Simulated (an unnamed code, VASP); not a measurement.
One calculation of AlN, two programs

The input POSCAR:

```
AlN
1.0
    3.1066937614      0.0776673441      0.0000000000
   -1.4860849878      2.6516420471      0.0000000000
    0.0000000000      0.0000000000      4.9785915475
Al N
2 2
Direct
    0.3308157425      0.6667427831     -0.0033166581
    0.6691842575      0.3332572169      0.4966833419
    0.3256371238      0.6673600995      0.3783166581
    0.6743628762      0.3326399005      0.8783166581
```

Contents of INCAR.step1:

```
ALGO = Normal ; EDIFF = 1E-5
ENCUT = 520 ; GGA = PE
GGA_COMPAT = F ; ISIF = 2
ISMEAR = 0 ; KPAR = 4
LASPH = T ; LCHARG = F
LREAL = F ; LWAVE = T
NBANDS = 16 ; NELM = 120
PREC = Accurate ; SIGMA = 0.01
```

The input INCAR.step2:

```
ALGO = Normal ; EDIFF = 1E-6
ENCUT = 520 ; GGA = PE
GGA_COMPAT = F ; HFSCREEN = 0.2079
ISIF = 2 ; ISMEAR = 0
ISTART = 1 ; KPAR = 4
LASPH = T ; LCHARG = F
LHFCALC = T ; LREAL = F
LWAVE = F ; NBANDS = 16
NELM = 120 ; PREC = Accurate
PRECFOCK = Normal ; SIGMA = 0.01
```

KPOINTS

```
k-points
0
Gamma
  6 6 4
```

Input for the unnamed code:

```yaml
crystal:
  lattice:
    - [3.1066937614, 0.0776673441, 0.0]
    - [-1.4860849878, 2.6516420471, 0.0]
    - [0.0, 0.0, 4.9785915475]
  atoms:
    - { symbol: Al, position: [0.3308157425, 0.6667427831, -0.0033166581] }
    - { symbol: Al, position: [0.6691842575, 0.3332572169, 0.4966833419] }
    - { symbol: "N", position: [0.3256371238, 0.6673600995, 0.3783166581] }
    - { symbol: "N", position: [0.6743628762, 0.3326399005, 0.8783166581] }
kpoints:
  mp_grid: { grid: [6, 6, 4] }
  band_path:
    path:
      - [0.0, 0.0, 0.0]
      - [0.5, 0.0, 0.0]
      - [0.3333333333, 0.3333333333, 0.0]
      - [0.0, 0.0, 0.5]
      - [0.5, 0.0, 0.5]
      - [0.3333333333, 0.3333333333, 0.5]
      - [-0.005208, 0.010417, 0.0]
    npoints: 1
hamiltonian:
  xc: hse06
scf:
  occupations: { method: fixed }
  n_extra_bands: 5
output:
  forces: true
  stress: true
  eigenvalues: true
```

Change from the starting cell: shear_xy strain +5.0%.

Alike in both runs: task single point; functional HSE06; k mesh 6 × 6 × 4; no spin polarisation.

|  | VASP | unnamed code |
| --- | --- | --- |
| version | VASP 6.6.1 | unnamed code |
| potentials or method | VASP PAW PBE potentials, release 64 (Al, N) | plane waves, PAW |
| plane-wave cutoff (eV) | 520 | 420 |
| occupations | gaussian, width 0.01 eV | fixed |
| valence electrons in the cell | 16 | 16 |

```tsv
	VASP	unnamed code	unnamed code less VASP
gap on the k mesh at the Fermi level (eV)	5.57	5.58	+0.007
pressure (GPa)	-0.8	-0.6	+0.15
traceless stress, the component that is largest in VASP (GPa)	-6.72	-6.66	+0.054
rms of the force components (eV/Å)	0.003	0.005	+0.0015
```

Atom by atom the forces differ by 0.002 eV/Å (rms over components). The unnamed code's warnings: stress exchange threshold loose, stress scf threshold loose.

Cost of the runs:

|  | unnamed code | VASP |
| --- | --- | --- |
| wall time | 57 s | not given |
| run on | 2 threads | 4 cores (one MPI rank each) |
| processor | Intel Xeon Platinum 8259CL (Skylake/Cascade Lake) | AMD EPYC 7R13 (Zen 3) |
| launch command | `dft run input.yaml --threads 2 --pin off --max-ram 2211MiB --backend cpu --events-out ev --progress --plain --runs-dir out` | `mpirun -np 4 vasp_std > vasp.out` |

Each time is that of a single run on a host shared with other jobs, which can slow it. A run may also have computed things that aren't shown. The unnamed code was a development build.
